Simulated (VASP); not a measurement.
# MgS (F-43m) in VASP: relaxation of cell and atoms with r2SCAN

Aim: the relaxation of cell and atoms of MgS with r2SCAN.

All numbers are computed with VASP 6.6.1; they aren't measurements. Logs are shortened: lines on timing, memory, paths and dates and some standing lists are left out, and cuts for length are marked.

## 1. The cell of the first run

It takes space group F-43m (No. 216, cubic). Conventional cell: a = 5.660 Å, b = 5.660 Å, c = 5.660 Å, α = 90.00°, β = 90.00°, γ = 90.00°. Within 3.2 Å of Mg (site symmetry -43m) lie 4 S at 2.45 Å. Within 3.2 Å of S (site symmetry -43m) lie 4 Mg at 2.45 Å.

## 2. Relaxation of cell and atoms, r2SCAN

Contents of POSCAR:

```
MgS
1.0
    0.0000000000      2.8300000000      2.8300000000
    2.8300000000      0.0000000000      2.8300000000
    2.8300000000      2.8300000000      0.0000000000
Mg S
1 1
Direct
    0.0000000000      0.0000000000      0.0000000000
    0.2500000000      0.2500000000      0.2500000000
```

Contents of INCAR.step1:

```
SYSTEM = MgS
PREC = Accurate ; ENCUT = 660
ISMEAR = 0 ; SIGMA = 0.02
LREAL = .FALSE. ; LASPH = .TRUE.
NELM = 120 ; GGA = PE
ALGO = Normal ; EDIFF = 1E-5
LWAVE = .TRUE. ; LCHARG = .FALSE.
GGA_COMPAT = .FALSE. ; IBRION = 2
ISIF = 3 ; EDIFFG = -0.005
NELMIN = 4 ; NSW = 100
```

Contents of INCAR.step2:

```
SYSTEM = MgS
PREC = Accurate ; ENCUT = 660
EDIFF = 1E-7 ; ISMEAR = 0
SIGMA = 0.02 ; LREAL = .FALSE.
LASPH = .TRUE. ; NELM = 120
ALGO = Normal ; ISIF = 3
LWAVE = .FALSE. ; LCHARG = .FALSE.
METAGGA = R2SCAN ; LMIXTAU = .TRUE.
IBRION = 2 ; NSW = 100
EDIFFG = -0.002 ; ISTART = 1
GGA_COMPAT = .FALSE. ; NELMIN = 4
```

Contents of KPOINTS:

```
regular mesh
0
G
  8 8 8
  0 0 0
```

Potentials or basis: VASP PAW PBE potentials, release 64 (Mg, S).

Launch:

```bash
> cat potpaw_PBE.64/Mg/POTCAR potpaw_PBE.64/S/POTCAR > POTCAR
> cp INCAR.step1 INCAR
> mpirun -np 1 vasp_std > vasp.out
> cp INCAR.step2 INCAR
> mpirun -np 1 vasp_std > vasp.out
```

OUTCAR:

```text
SYSTEM = MgS
   PREC = Accurate
   ENCUT = 660
   EDIFF = 1E-7
   ISMEAR = 0
   LREAL = .FALSE.
   LASPH = .TRUE.
   NELM = 120
   ISIF = 3
   METAGGA = R2SCAN
   IBRION = 2
   NSW = 100
   EDIFFG = -0.002
   ISTART = 1
   NELMIN = 4

 ion  position               nearest neighbor table
   1  0.000  0.000  0.000-   2 2.45   2 2.45   2 2.45   2 2.45
   2  0.250  0.250  0.250-   1 2.45   1 2.45   1 2.45   1 2.45

  LATTYP: Found a face centered cubic cell.
 ALAT       =     5.6600000000

  Lattice vectors:

 A1 = (   0.0000000000,   2.8300000000,   2.8300000000)
 A2 = (   2.8300000000,   0.0000000000,   2.8300000000)
 A3 = (   2.8300000000,   2.8300000000,   0.0000000000)

Analysis of symmetry for initial positions (statically):
=====================================================================
 Subroutine PRICEL returns:
 Original cell was already a primitive cell.

 Routine SETGRP: Setting up the symmetry group for a
 face centered cubic supercell.

 Subroutine GETGRP returns: Found 24 space group operations
 (whereof 24 operations were pure point group operations)
 out of a pool of 48 trial point group operations.

The static configuration has the point symmetry T_d .

Analysis of symmetry for dynamics (positions and initial velocities):
=====================================================================
 Subroutine PRICEL returns:
 Original cell was already a primitive cell.

 Routine SETGRP: Setting up the symmetry group for a
 face centered cubic supercell.

 Subroutine GETGRP returns: Found 24 space group operations
 (whereof 24 operations were pure point group operations)
 out of a pool of 48 trial point group operations.

The dynamic configuration has the point symmetry T_d .

 Subroutine INISYM returns: Found 24 space group operations
 (whereof 24 operations are pure point group operations),
 and found     1 'primitive' translations

----------------------------------------------------------------------------------------

                                     Primitive cell

  volume of cell :      45.3304

  direct lattice vectors                    reciprocal lattice vectors
     0.000000000  2.830000000  2.830000000    -0.176678445  0.176678445  0.176678445
     2.830000000  0.000000000  2.830000000     0.176678445 -0.176678445  0.176678445
     2.830000000  2.830000000  0.000000000     0.176678445  0.176678445 -0.176678445

  length of vectors
     4.002224382  4.002224382  4.002224382     0.306016044  0.306016044  0.306016044

  position of ions in fractional coordinates (direct lattice)
     0.000000000  0.000000000  0.000000000
     0.250000000  0.250000000  0.250000000

  ion indices of the primitive-cell ions
   primitive index   ion index
                 1           1
                 2           2

----------------------------------------------------------------------------------------

 KPOINTS: regular mesh

Automatic generation of k-mesh.
 Grid dimensions read from file:
 generate k-points for:    8    8    8

 Generating k-lattice:

  Cartesian coordinates                     Fractional coordinates (reciprocal lattice)
    -0.022084806  0.022084806  0.022084806     0.125000000  0.000000000  0.000000000
     0.022084806 -0.022084806  0.022084806     0.000000000  0.125000000  0.000000000
     0.022084806  0.022084806 -0.022084806     0.000000000  0.000000000  0.125000000

  Length of vectors
     0.038252005  0.038252005  0.038252005

  Shift w.r.t. Gamma in fractional coordinates (k-lattice)
     0.000000000  0.000000000  0.000000000

 Subroutine IBZKPT returns following result:
 ===========================================

 Found     29 irreducible k-points:

 Following reciprocal coordinates:
            Coordinates               Weight
  0.000000  0.000000  0.000000      1.000000
  0.125000  0.000000  0.000000      8.000000
  0.250000  0.000000  0.000000      8.000000
  0.375000  0.000000  0.000000      8.000000
  0.500000  0.000000  0.000000      4.000000
  0.125000  0.125000  0.000000      6.000000
[... 16 lines left out ...]
  0.500000  0.250000  0.125000     48.000000
 -0.375000  0.250000  0.125000     24.000000
 [... further k-points ...]
   k-points           NKPTS =     29   k-points in BZ     NKDIM =     29   number of bands    NBANDS=      8
   number of dos      NEDOS =    301   number of ions     NIONS =      2
   total plane-waves  NPLWV =  46656
   dimension x,y,z NGX =    36 NGY =   36 NGZ =   36
   dimension x,y,z NGXF=    72 NGYF=   72 NGZF=   72
   ions per type =               1   1
   NGX,Y,Z   is equivalent  to a cutoff of  14.95, 14.95, 14.95 a.u.
   NGXF,Y,Z  is equivalent  to a cutoff of  29.91, 29.91, 29.91 a.u.
 SYSTEM =  MgS
   PREC   = accura    normal or accurate (medium, high low for compatibility)
   ISTART =      1    job   : 0-new  1-cont  2-samecut
   ICHARG =      0    charge: 1-file 2-atom 10-const
   ISPIN  =      1    spin polarized calculation?
   LNONCOLLINEAR =      F non collinear calculations
   LSORBIT =      F    spin-orbit coupling
   LASPH  =      T    aspherical Exc in radial PAW
   ENCUT  =  660.0 eV  48.51 Ry    6.96 a.u.   8.38  8.38  8.38*2*pi/ulx,y,z
   NELM   =    120;   NELMIN=  4; NELMDL=  0     # of ELM steps
   EDIFF  = 0.1E-06   stopping-criterion for ELM
   LREAL  =      F    real-space projection
   EDIFFG = -.2E-02   stopping-criterion for IOM
   NSW    =    100    number of steps for IOM
   IBRION =      2    ionic relax: 0-MD 1-quasi-New 2-CG
   NFREE  =      1    steps in history (QN), initial steepest desc. (CG)
   ISIF   =      3    stress and relaxation
   ISYM   =      2    0-nonsym 1-usesym 2-fastsym
   POTIM  = 0.5000    time-step for ionic-motion
   TEBEG  =    0.0;   TEEND  =   0.0 temperature during run
   PSTRESS=    0.0 pullay stress
   NELECT =       8.0000    total number of electrons
   NUPDOWN=      -1.0000    fix difference up-down
   EMIN   =  10.00;   EMAX   =-10.00  energy-range for DOS
   EFERMI =   0.00;   METHOD = LEGACY
   ISMEAR =     0;   SIGMA  =   0.02  broadening in eV -4-tet -1-fermi 0-gaus
   EFERMI_NEDOS =   21; number of points for ismear=-14 and -15
   IALGO  =     38    algorithm
   IMIX   =      4    mixing-type and parameters
     AMIX     =   0.40;   BMIX     =  1.00
     AMIX_MAG =   1.60;   BMIX_MAG =  1.00
  volume/ion in A,a.u.               =      22.67       152.95
  Fermi-wavevector in a.u.,A,eV,Ry     =   0.918280  1.735297 11.472948  0.843238
  Thomas-Fermi vector in A             =   2.043344
   LORBIT       =      0    0 simple, 1 ext, 2 COOP (PROOUT), +10 PAW based schemes
   METAGGA = R2SCAN    functional components
   LHFCALC =     F    Hartree Fock is set to
   AEXX    =    0.0000 exact exchange contribution
   IVDW    =     0    specifies the selected vdW correction
   LEPSILON=     F    determine dielectric tensor
   LRPA    =     F    only Hartree local field effects (RPA)
 conjugate gradient relaxation of ions
 non-spin polarized calculation
 Gauss-broadening in eV      SIGMA  =   0.02
  energy-cutoff  :      660.00
  volume of cell :       45.33
 maximum number of plane-waves:      1807
 NGX is ok and might be reduce to    36

--------------------------------------- Ionic step        1  -------------------------------------------

 number of electron       8.0000000 magnetization

 Free energy of the ion-electron system (eV)
  ---------------------------------------------------
  ext. energy  EPLUGINS =         0.00000000
  ---------------------------------------------------
  free energy    TOTEN  =       -15.45144671 eV

  energy without entropy =      -15.45144671  energy(sigma->0) =      -15.45144671

------------------------ aborting loop because EDIFF is reached ----------------------------------------

  FORCE on cell =-STRESS in cart. coord.  units (eV):
  Direction    XX          YY          ZZ          XY          YZ          ZX
  --------------------------------------------------------------------------------------
  -------------------------------------------------------------------------------------
  Total       -0.0561195     -0.0561195     -0.0561195     -0.0000000     -0.0000000      0.0000000
  in kB       -1.9835117     -1.9835117     -1.9835117     -0.0000000     -0.0000000      0.0000000
  external PRESSURE =      -1.9835117 kB  Pullay stress =       0.0000000 kB
[... 57 lines left out ...]
  energy  without entropy=      -15.4515400962  energy(sigma->0) =      -15.45154010

--------------------------------------- Ionic step        3  -------------------------------------------

 number of electron       8.0000000 magnetization

 Free energy of the ion-electron system (eV)
  ---------------------------------------------------
  ext. energy  EPLUGINS =         0.00000000
  ---------------------------------------------------
  free energy    TOTEN  =       -15.45154413 eV

  energy without entropy =      -15.45154413  energy(sigma->0) =      -15.45154413

 E-fermi :   0.9418     XC(G=0):  -8.7932

 val. band max:        0.7952883226   @ k =   0.0000   0.0000   0.0000
 cond. band min:       4.9478324406   @ k =   0.0000   0.0000   0.0000
 fundamental gap:      4.1525441180
 Fermi energy:         0.9418371864

 k-point     1 :       0.0000    0.0000    0.0000
  band No.  band energies     occupation
      1     -10.9582      2.00000
      2       0.7953      2.00000
      3       0.7953      2.00000
      4       0.7953      2.00000
      5       4.9478      0.00000
      6       9.4006      0.00000
      7       9.4006      0.00000
      8       9.4006      0.00000
[... 243 lines left out ...]
 k-point    24 :      -0.3750    0.2500    0.1250
  band No.  band energies     occupation
      1     -10.1410      2.00000
      2      -2.0030      2.00000
      3      -0.5072      2.00000
      4       0.1396      2.00000
      5       7.3869      0.00000
      6       7.9545      0.00000
      7      10.2799      0.00000
      8      10.3062      0.00000

 [... further k-points ...]

------------------------ aborting loop because EDIFF is reached ----------------------------------------

  FORCE on cell =-STRESS in cart. coord.  units (eV):
  Direction    XX          YY          ZZ          XY          YZ          ZX
  --------------------------------------------------------------------------------------
  -------------------------------------------------------------------------------------
  Total        0.0021303      0.0021303      0.0021303     -0.0000000     -0.0000000      0.0000000
  in kB        0.0755501      0.0755501      0.0755501     -0.0000000     -0.0000000      0.0000000
  external PRESSURE =       0.0755501 kB  Pullay stress =       0.0000000 kB
[... 17 lines left out ...]
  FREE ENERGIE OF THE ION-ELECTRON SYSTEM (eV)
  ---------------------------------------------------
  free  energy   TOTEN  =       -15.4515441262 eV

  energy  without entropy=      -15.4515441262  energy(sigma->0) =      -15.45154413

 reached required accuracy - stopping structural energy minimisation
```

Wall time 3.1 min (1 thread of Intel Xeon (Emerald Rapids), shared host); peak memory 0.23 GiB.

What came out:

```yaml
Free_energy: -15.4515 eV
Relaxed_volume: 22.59 Å³/atom
Relaxed_cell: a = 3.998 Å, b = 3.998 Å, c = 3.998 Å, α = 60.00°, β = 60.00°, γ = 60.00°
Space_group_after_relaxing_to_0.1_Å: F-43m (No. 216)
Energy_gained_by_relaxing: 0.0 meV/atom
Ionic_steps: 3
Pressure_after_relaxing: 0.0 GPa
Band_gap_on_the_k_mesh: 4.15 eV
```

Final structure:
```xyz
2
Lattice="0.0000 2.8268 2.8268 2.8268 0.0000 2.8268 2.8268 2.8268 0.0000" Properties=species:S:1:pos:R:3 pbc="T T T"
Mg    0.0000    0.0000    0.0000
S     1.4134    1.4134    1.4134
```

Caveat: the PAW data sets were made with another functional, which shifts forces and pressure a little. A k mesh can miss the band edges.
